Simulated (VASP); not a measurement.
# BeTeS4 (P4/mmm) in VASP: further runs

The runs below take BeTeS4 through relaxation of cell and atoms, with PBE.

Everything below comes from runs of VASP 6.6.1. Logs are shortened: lines on timing, memory, paths and dates and some standing lists are left out, and cuts for length are marked.

**1. The cell of the first run**

The structure is tetragonal, space group P4/mmm (No. 123). Conventional cell: a = 5.667 Å, b = 5.667 Å, c = 4.537 Å, α = 90.00°, β = 90.00°, γ = 90.00°. Be (site symmetry 4/mmm) has 8 S at 3.11 Å and 4 Te at 4.01 Å within 4.1 Å. Within 4.1 Å of Te (site symmetry 4/mmm) lie 8 S at 3.11 Å and 4 Be at 4.01 Å. S (site symmetry 2mm) has 2 S at 1.96 to 2.58 Å within 2.6 Å.

The cell was generated, and may not be a known phase.

**2. Relaxation of cell and atoms, PBE**

INCAR

```
ALGO = Normal ; EDIFF = 1E-7
EDIFFG = -0.08 ; ENCUT = 600
GGA = PE ; GGA_COMPAT = F
IBRION = 2 ; ISIF = 3
ISMEAR = 0 ; LASPH = T
LCHARG = F ; LREAL = F
LWAVE = F ; NELM = 120
NELMIN = 4 ; NSW = 36
PREC = Accurate ; SIGMA = 0.15
```

KPOINTS

```
k-points
0
Gamma
  2 2 3
```

POSCAR

```
BeTeS4
1.0
    5.6669260900      0.0000000000      0.0000000000
    0.0000000000      5.6669260900      0.0000000000
    0.0000000000      0.0000000000      4.5373925400
Be Te S
1 1 4
Direct
    0.0000000000      0.0000000000      0.0000000000
    0.5000000000      0.5000000000      0.0000000000
    0.0000000000      0.5000000000      0.7157277400
    0.5000000000      0.0000000000      0.7157277400
    0.0000000000      0.5000000000      0.2842722600
    0.5000000000      0.0000000000      0.2842722600
```

Potentials or basis: VASP PAW PBE potentials, release 64 (Be, Te, S).

Launch:

```sh
$ cat potpaw_PBE.64/Be/POTCAR potpaw_PBE.64/Te/POTCAR potpaw_PBE.64/S/POTCAR > POTCAR
$ mpirun -np 1 vasp_std > vasp.out
```

OUTCAR:

```text
EDIFF = 1E-7
   EDIFFG = -0.08
   ENCUT = 600
   GGA = PE
   IBRION = 2
   ISIF = 3
   ISMEAR = 0
   LASPH = T
   LREAL = F
   NELM = 120
   NELMIN = 4
   NSW = 36
   PREC = Accurate

 ion  position               nearest neighbor table
   1  0.000  0.000  0.000-
   2  0.500  0.500  0.000-   3 3.11   4 3.11   5 3.11   6 3.11   4 3.11   6 3.11   3 3.11   5 3.11

   3  0.000  0.500  0.716-   5 1.96   5 2.58   2 3.11   2 3.11
   4  0.500  0.000  0.716-   6 1.96   6 2.58   2 3.11   2 3.11
   5  0.000  0.500  0.284-   3 1.96   3 2.58   2 3.11   2 3.11
   6  0.500  0.000  0.284-   4 1.96   4 2.58   2 3.11   2 3.11

  LATTYP: Found a simple tetragonal cell.
 ALAT       =     5.6669260900
 C/A-ratio  =     0.8006796750

  Lattice vectors:

 A1 = (   5.6669260900,   0.0000000000,   0.0000000000)
 A2 = (   0.0000000000,   5.6669260900,   0.0000000000)
 A3 = (   0.0000000000,   0.0000000000,   4.5373925400)

Analysis of symmetry for initial positions (statically):
=====================================================================
 Subroutine PRICEL returns:
 Original cell was already a primitive cell.

 Routine SETGRP: Setting up the symmetry group for a
 simple tetragonal supercell.

 Subroutine GETGRP returns: Found 16 space group operations
 (whereof 16 operations were pure point group operations)
 out of a pool of 16 trial point group operations.

The static configuration has the point symmetry D_4h.

Analysis of symmetry for dynamics (positions and initial velocities):
=====================================================================
 Subroutine PRICEL returns:
 Original cell was already a primitive cell.

 Routine SETGRP: Setting up the symmetry group for a
 simple tetragonal supercell.

 Subroutine GETGRP returns: Found 16 space group operations
 (whereof 16 operations were pure point group operations)
 out of a pool of 16 trial point group operations.

The dynamic configuration has the point symmetry D_4h.

 Subroutine INISYM returns: Found 16 space group operations
 (whereof 16 operations are pure point group operations),
 and found     1 'primitive' translations

----------------------------------------------------------------------------------------

                                     Primitive cell

  volume of cell :     145.7141

  direct lattice vectors                    reciprocal lattice vectors
     5.666926090  0.000000000  0.000000000     0.176462510  0.000000000  0.000000000
     0.000000000  5.666926090  0.000000000     0.000000000  0.176462510  0.000000000
     0.000000000  0.000000000  4.537392540     0.000000000  0.000000000  0.220390894

  length of vectors
     5.666926090  5.666926090  4.537392540     0.176462510  0.176462510  0.220390894

  position of ions in fractional coordinates (direct lattice)
     0.000000000  0.000000000  0.000000000
     0.500000000  0.500000000  0.000000000
     0.000000000  0.500000000  0.715727740
     0.500000000  0.000000000  0.715727740
     0.000000000  0.500000000  0.284272260
     0.500000000  0.000000000  0.284272260

  ion indices of the primitive-cell ions
   primitive index   ion index
                 1           1
                 2           2
                 3           3
                 4           4
                 5           5
                 6           6

----------------------------------------------------------------------------------------

 KPOINTS: k-points

Automatic generation of k-mesh.
 Grid dimensions read from file:
 generate k-points for:    2    2    3

 Generating k-lattice:

  Cartesian coordinates                     Fractional coordinates (reciprocal lattice)
     0.088231255  0.000000000  0.000000000     0.500000000  0.000000000  0.000000000
     0.000000000  0.088231255  0.000000000     0.000000000  0.500000000  0.000000000
     0.000000000  0.000000000  0.073463631     0.000000000  0.000000000  0.333333333

  Length of vectors
     0.088231255  0.088231255  0.073463631

  Shift w.r.t. Gamma in fractional coordinates (k-lattice)
     0.000000000  0.000000000  0.000000000

 Subroutine IBZKPT returns following result:
 ===========================================

 Found      6 irreducible k-points:

 Following reciprocal coordinates:
            Coordinates               Weight
  0.000000  0.000000  0.000000      1.000000
  0.500000  0.000000  0.000000      2.000000
  0.500000  0.500000  0.000000      1.000000
  0.000000  0.000000  0.333333      2.000000
  0.500000  0.000000  0.333333      4.000000
  0.500000  0.500000  0.333333      2.000000
   k-points           NKPTS =      6   k-points in BZ     NKDIM =      6   number of bands    NBANDS=     20
   number of dos      NEDOS =    301   number of ions     NIONS =      6
   total plane-waves  NPLWV =  82944
   dimension x,y,z NGX =    48 NGY =   48 NGZ =   36
   dimension x,y,z NGXF=    96 NGYF=   96 NGZF=   72
   ions per type =               1   1   4
   NGX,Y,Z   is equivalent  to a cutoff of  14.08, 14.08, 13.19 a.u.
   NGXF,Y,Z  is equivalent  to a cutoff of  28.16, 28.16, 26.38 a.u.
 SYSTEM =  unknown system
   PREC   = accura    normal or accurate (medium, high low for compatibility)
   ISTART =      0    job   : 0-new  1-cont  2-samecut
   ICHARG =      2    charge: 1-file 2-atom 10-const
   ISPIN  =      1    spin polarized calculation?
   LNONCOLLINEAR =      F non collinear calculations
   LSORBIT =      F    spin-orbit coupling
   LASPH  =      T    aspherical Exc in radial PAW
   ENCUT  =  600.0 eV  44.10 Ry    6.64 a.u.  11.32 11.32  9.06*2*pi/ulx,y,z
   NELM   =    120;   NELMIN=  4; NELMDL= -5     # of ELM steps
   EDIFF  = 0.1E-06   stopping-criterion for ELM
   LREAL  =      F    real-space projection
   EDIFFG = -.8E-01   stopping-criterion for IOM
   NSW    =     36    number of steps for IOM
   IBRION =      2    ionic relax: 0-MD 1-quasi-New 2-CG
   NFREE  =      1    steps in history (QN), initial steepest desc. (CG)
   ISIF   =      3    stress and relaxation
   ISYM   =      2    0-nonsym 1-usesym 2-fastsym
   POTIM  = 0.5000    time-step for ionic-motion
   TEBEG  =    0.0;   TEEND  =   0.0 temperature during run
   PSTRESS=    0.0 pullay stress
   NELECT =      32.0000    total number of electrons
   NUPDOWN=      -1.0000    fix difference up-down
   EMIN   =  10.00;   EMAX   =-10.00  energy-range for DOS
   EFERMI =   0.00;   METHOD = LEGACY
   ISMEAR =     0;   SIGMA  =   0.15  broadening in eV -4-tet -1-fermi 0-gaus
   EFERMI_NEDOS =   21; number of points for ismear=-14 and -15
   IALGO  =     38    algorithm
   IMIX   =      4    mixing-type and parameters
     AMIX     =   0.40;   BMIX     =  1.00
     AMIX_MAG =   1.60;   BMIX_MAG =  1.00
  volume/ion in A,a.u.               =      24.29       163.89
  Fermi-wavevector in a.u.,A,eV,Ry     =   0.987698  1.866479 13.273138  0.975548
  Thomas-Fermi vector in A             =   2.119171
   LORBIT       =      0    0 simple, 1 ext, 2 COOP (PROOUT), +10 PAW based schemes
   GGA     = PE    functional components
   LHFCALC =     F    Hartree Fock is set to
   AEXX    =    0.0000 exact exchange contribution
   IVDW    =     0    specifies the selected vdW correction
   LEPSILON=     F    determine dielectric tensor
   LRPA    =     F    only Hartree local field effects (RPA)
 conjugate gradient relaxation of ions
 non-spin polarized calculation
 Gauss-broadening in eV      SIGMA  =   0.15
  energy-cutoff  :      600.00
  volume of cell :      145.71
 maximum number of plane-waves:      4874
 NGX is ok and might be reduce to    48

--------------------------------------- Ionic step        1  -------------------------------------------

 number of electron      31.9999999 magnetization

 Free energy of the ion-electron system (eV)
  ---------------------------------------------------
  ext. energy  EPLUGINS =         0.00000000
  ---------------------------------------------------
  free energy    TOTEN  =       -19.28235690 eV

  energy without entropy =      -19.23608419  energy(sigma->0) =      -19.25922054

------------------------ aborting loop because EDIFF is reached ----------------------------------------

  FORCE on cell =-STRESS in cart. coord.  units (eV):
  Direction    XX          YY          ZZ          XY          YZ          ZX
  --------------------------------------------------------------------------------------
  -------------------------------------------------------------------------------------
  Total       -4.9585688     -4.9585688      5.9935041      0.0000000      0.0000000      0.0000000
  in kB      -54.5212087    -54.5212087     65.9006867      0.0000000      0.0000000      0.0000000
  external PRESSURE =     -14.3805769 kB  Pullay stress =       0.0000000 kB
[... 101 lines left out ...]
  FREE ENERGIE OF THE ION-ELECTRON SYSTEM (eV)
  ---------------------------------------------------
  free  energy   TOTEN  =       -19.7480698101 eV

  energy  without entropy=      -19.7047738931  energy(sigma->0) =      -19.72642185

 E-fermi :   4.5059     XC(G=0):  -9.2837

 val. band max:        4.4725033388   @ k =   0.0000   0.0000   0.0000
 cond. band min:       4.9773686489   @ k =   0.5000   0.5000   0.0000
 fundamental gap:      0.5048653101
 Fermi energy:         4.5058938791

 k-point     1 :       0.0000    0.0000    0.0000
  band No.  band energies     occupation
      1     -11.4399      2.00000
      2     -10.4751      2.00000
      3      -5.5342      2.00000
      4      -4.9716      2.00000
      5      -4.8582      2.00000
      6      -2.3080      2.00000
[... 12 lines left out ...]
     19       7.6140      0.00000
[... 99 lines left out ...]
      4      -7.0339      2.00000
      5      -6.7715      2.00000
      6      -1.2935      2.00000
[... 12 lines left out ...]
     19       7.0941      0.00000
     20       7.4644      0.00000

[... ionic steps 4 to 20 ...]

--------------------------------------- Ionic step       21  -------------------------------------------

 number of electron      32.0000003 magnetization

------------------------ aborting loop because EDIFF is reached ----------------------------------------

  FORCE on cell =-STRESS in cart. coord.  units (eV):
  Direction    XX          YY          ZZ          XY          YZ          ZX
  --------------------------------------------------------------------------------------
  -------------------------------------------------------------------------------------
  Total       -0.2399523     -0.2399523     -0.4649732      0.0000000      0.0000000     -0.0000000
  in kB       -2.6735281     -2.6735281     -5.1806913      0.0000000      0.0000000     -0.0000000
  external PRESSURE =      -3.5092491 kB  Pullay stress =       0.0000000 kB
[... 65 lines left out ...]
  energy  without entropy=      -20.2939891921  energy(sigma->0) =      -20.31933399

--------------------------------------- Ionic step       23  -------------------------------------------

 number of electron      32.0000004 magnetization

 Free energy of the ion-electron system (eV)
  ---------------------------------------------------
  ext. energy  EPLUGINS =         0.00000000
  ---------------------------------------------------
  free energy    TOTEN  =       -20.34616623 eV

  energy without entropy =      -20.29505985  energy(sigma->0) =      -20.32061304

 E-fermi :   3.6284     XC(G=0):  -8.7132

 val. band max:        3.5334700606   @ k =   0.5000   0.0000   0.3333
 cond. band min:       3.6996493017   @ k =   0.0000   0.0000   0.0000
 fundamental gap:      0.1661792411
 Fermi energy:         3.6283523265

 k-point     1 :       0.0000    0.0000    0.0000
  band No.  band energies     occupation
      1     -12.3721      2.00000
      2     -11.3940      2.00000
      3      -7.0598      2.00000
      4      -6.3783      2.00000
      5      -5.6237      2.00000
      6      -2.7904      2.00000
[... 12 lines left out ...]
     19       7.2881      0.00000
[... 147 lines left out ...]
  FREE ENERGIE OF THE ION-ELECTRON SYSTEM (eV)
  ---------------------------------------------------
  free  energy   TOTEN  =       -20.3461662290 eV

  energy  without entropy=      -20.2950598543  energy(sigma->0) =      -20.32061304

 reached required accuracy - stopping structural energy minimisation
```

It took 8.1 min on 1 thread of Intel Xeon (Emerald Rapids), shared host; peak memory 0.29 GiB.

What came out:

```
Free energy                           : -20.3462 eV
Relaxed volume                        : 23.85 Å³/atom
Relaxed cell                          : a = 5.276 Å, b = 5.276 Å, c = 5.142 Å, α = 90.00°, β = 90.00°, γ = 90.00°
Space group after relaxing (to 0.1 Å) : P4/mmm (No. 123)
Energy gained by relaxing             : 177.3 meV/atom
Ionic steps                           : 23
Pressure after relaxing               : 0.1 GPa
Largest force after relaxing          : 0.031 eV/Å
Band gap on the k mesh                : zero (bands 16 and 17 overlap by 0.42 eV)
```

Forces in eV/Å, atoms in the order of the input:
```
Be   0.000  0.000  0.000
Te   0.000  0.000  0.000
S    0.000  0.000  0.031
S    0.000  0.000  0.031
S    0.000  0.000 -0.031
S    0.000  0.000 -0.031
```

The path:
```
step  energy change (eV)  largest force (eV/Å)  pressure (GPa)  volume (Å³)
   1              0.0000                1.6076           -1.44       145.71
   2             -0.4630                0.1774           -5.29       140.80
   3             -0.4657                0.1329           -5.18       141.36
   4             -0.7112                0.1455            0.23       124.81
   5             -0.7149                0.1258           -0.46       126.36
   6             -0.7574                0.3227            0.48       125.11
   7             -0.7574                0.3205            0.46       125.12
   8             -0.7763                0.2941            0.05       125.82
   9             -0.8026                0.2944           -0.45       127.57
  10             -0.8186                0.2964           -0.44       127.65
  11             -0.8652                0.2647           -0.16       127.87
  12             -0.9090                0.3136            1.53       128.31
  13             -0.9106                0.0762            0.95       128.20
  14             -0.9519                0.0032            0.67       129.33
  15             -1.0114                0.2546            0.44       132.22
  16             -1.0176                0.3316            0.53       133.31
  17             -1.0440                0.0102            0.84       136.05
  18             -1.0471                0.1770            1.03       137.22
  19             -1.0596                0.0933            0.05       142.07
  20             -1.0599                0.0750           -0.17       143.36
  21             -1.0621                0.1515           -0.35       143.80
  22             -1.0623                0.0965           -0.31       143.69
  23             -1.0638                0.0309            0.11       143.10
```

Final structure:
```
Be Te S
1.0
     5.27551    0.00000    0.00000
     0.00000    5.27551    0.00000
     0.00000    0.00000    5.14188
Be Te S
1 1 4
Direct
  0.00000 0.00000 0.00000
  0.50000 0.50000 0.00000
  0.00000 0.50000 0.80080
  0.50000 0.00000 0.80080
  0.00000 0.50000 0.19920
  0.50000 0.00000 0.19920
```

Caveat: the k points lie up to 0.60 Å⁻¹ apart in the final cell; semilocal functionals underestimate gaps, and a narrow one can read as zero; spin-orbit coupling is left out, which moves the levels of the heavy elements; this functional lacks dispersion, which binds layers or chains, so the pressure and a relaxed spacing across them are unreliable.

**3. Relaxation of cell and atoms, PBE**

This run uses another cell than the first one, of 27.48 Å³/atom.

INCAR

```
PREC = Accurate
ENCUT = 600
EDIFF = 1E-7
ISMEAR = 0
SIGMA = 0.15
LREAL = F
LASPH = T
NELM = 120
ALGO = Normal
ISIF = 3
LWAVE = F
LCHARG = F
GGA = PE
IBRION = 2
NSW = 36
EDIFFG = -0.08
GGA_COMPAT = F
NELMIN = 4
```

KPOINTS

```
Automatic mesh
0
Gamma
  2 2 3
```

POSCAR

```
BeTeS4
1.0
    5.9982397000      0.0000000000      0.0000000000
    0.0000000000      5.9982397000      0.0000000000
    0.0000000000      0.0000000000      4.5826826300
Be Te S
1 1 4
Direct
    0.5000000000      0.5000000000      0.5000000000
    0.5000000000      0.5000000000      0.0000000000
    0.8057710600      0.8057710600      0.0000000000
    0.1942289400      0.1942289400      0.0000000000
    0.8057710600      0.1942289400      0.0000000000
    0.1942289400      0.8057710600      0.0000000000
```

Potentials or basis: VASP PAW PBE potentials, release 64 (Be, Te, S).

Launch:

```sh
$ cat potpaw_PBE.64/Be/POTCAR potpaw_PBE.64/Te/POTCAR potpaw_PBE.64/S/POTCAR > POTCAR
$ mpirun -np 1 vasp_std > vasp.out
```

It took 10 min on 1 thread of Intel Xeon (Emerald Rapids), shared host; peak memory 0.32 GiB.

It converged, with:

* Free energy: -20.0278 eV
* Relaxed volume: 48.13 Å³/atom
* Relaxed cell: a = 8.208 Å, b = 8.208 Å, c = 4.287 Å, α = 90.00°, β = 90.00°, γ = 90.00°
* Space group after relaxing (to 0.1 Å): P4/mmm (No. 123)
* Energy gained by relaxing: 302.8 meV/atom
* Ionic steps: 26
* Pressure after relaxing: -0.1 GPa
* Largest force after relaxing: 0.056 eV/Å
* Band gap on the k mesh: zero (bands 16 and 17 overlap by 0.04 eV)

Forces in eV/Å, atoms in the order of the input:
```
Be   0.000  0.000  0.000
Te   0.000  0.000  0.000
S   -0.039 -0.039  0.000
S    0.039  0.039  0.000
S   -0.039  0.039  0.000
S    0.039 -0.039  0.000
```

Stress tensor (GPa, compression positive):
```
-0.11  0.00  0.00
 0.00 -0.11  0.00
 0.00  0.00 -0.01
```

Step by step:
| step | energy change (eV) | largest force (eV/Å) | pressure (GPa) | volume (Å³) |
| --- | --- | --- | --- | --- |
| 1 | 0.0000 | 0.4568 | 3.05 | 164.88 |
| 2 | -0.1860 | 0.6872 | 0.25 | 177.69 |
| 3 | -0.2052 | 0.7487 | -0.63 | 182.70 |
| 4 | -0.3659 | 0.8334 | -0.52 | 186.12 |
| 5 | -0.2364 | 1.5023 | 2.96 | 196.32 |
| 6 | -0.4779 | 0.6494 | -0.13 | 189.02 |
| 7 | -0.4819 | 0.2814 | 1.14 | 192.89 |
| 8 | -0.5098 | 0.3200 | 0.33 | 190.77 |
| 9 | -0.6076 | 0.2446 | 1.41 | 195.71 |
| 10 | -0.6486 | 0.9772 | 2.86 | 201.14 |
| 11 | -0.6694 | 1.0178 | 2.90 | 202.14 |
| 12 | -0.7311 | 1.1736 | 2.96 | 205.15 |
| 13 | -0.8194 | 1.6365 | 2.98 | 211.19 |
| 14 | -0.7666 | 2.9061 | 3.65 | 223.37 |
| 15 | -0.8235 | 2.2124 | 3.24 | 216.78 |
| 16 | -0.9779 | 1.9834 | 2.55 | 221.56 |
| 17 | -1.3186 | 1.3667 | 0.95 | 235.97 |
| 18 | -1.6690 | 0.4226 | -0.66 | 264.94 |
| 19 | -1.7151 | 0.6148 | -0.44 | 322.24 |
| 20 | -1.7860 | 0.0613 | -0.58 | 291.28 |
| 21 | -1.7941 | 0.0667 | -0.57 | 296.90 |
| 22 | -1.7926 | 0.0305 | -0.58 | 295.31 |
| 23 | -1.8032 | 0.0065 | -0.44 | 293.62 |
| 24 | -1.8153 | 0.0882 | -0.11 | 289.90 |
| 25 | -1.8158 | 0.1081 | -0.03 | 289.02 |
| 26 | -1.8166 | 0.0557 | -0.08 | 288.79 |

Final structure:
```cif
data_structure
_symmetry_space_group_name_H-M 'P 1'
_symmetry_Int_Tables_number 1
_cell_length_a 8.2077
_cell_length_b 8.2077
_cell_length_c 4.2869
_cell_angle_alpha 90.000
_cell_angle_beta 90.000
_cell_angle_gamma 90.000
_cell_volume 288.79
loop_
_atom_site_label
_atom_site_type_symbol
_atom_site_fract_x
_atom_site_fract_y
_atom_site_fract_z
_atom_site_occupancy
Be1 Be 0.50000 0.50000 0.50000 1
Te1 Te 0.50000 0.50000 0.00000 1
S1 S 0.87049 0.87049 0.00000 1
S2 S 0.12951 0.12951 0.00000 1
S3 S 0.87049 0.12951 0.00000 1
S4 S 0.12951 0.87049 0.00000 1
```

Levels at points of the mesh, in eV from the Fermi level:
```csv
k point,band 12,band 13,band 14,band 15,band 16,band 17,band 18,band 19,band 20
"(0.00, 0.00, 0.00)",-2.70,-2.70,-2.32,-2.32,0.10,0.17,0.17,1.08,2.41
"(0.50, 0.00, 0.00)",-2.81,-2.77,-2.32,-2.32,-0.06,0.09,0.15,1.11,2.37
"(0.50, 0.50, 0.00)",-2.75,-2.75,-2.32,-2.32,0.05,0.05,0.10,1.10,2.27
```

Caveat: the k points lie up to 0.49 Å⁻¹ apart in the final cell; the volume moved by over 15 % at a fixed basis, so the end points are rough; semilocal functionals underestimate gaps, and a narrow one can read as zero; spin-orbit coupling is left out, which moves the levels of the heavy elements; this functional lacks dispersion, which binds layers or chains, so the pressure and a relaxed spacing across them are unreliable; the relaxation stopped at a loose force limit of 0.08 eV/Å, so its end isn't a converged minimum.

The gap in the log of VASP goes by the Fermi energy; the results here count the filled bands.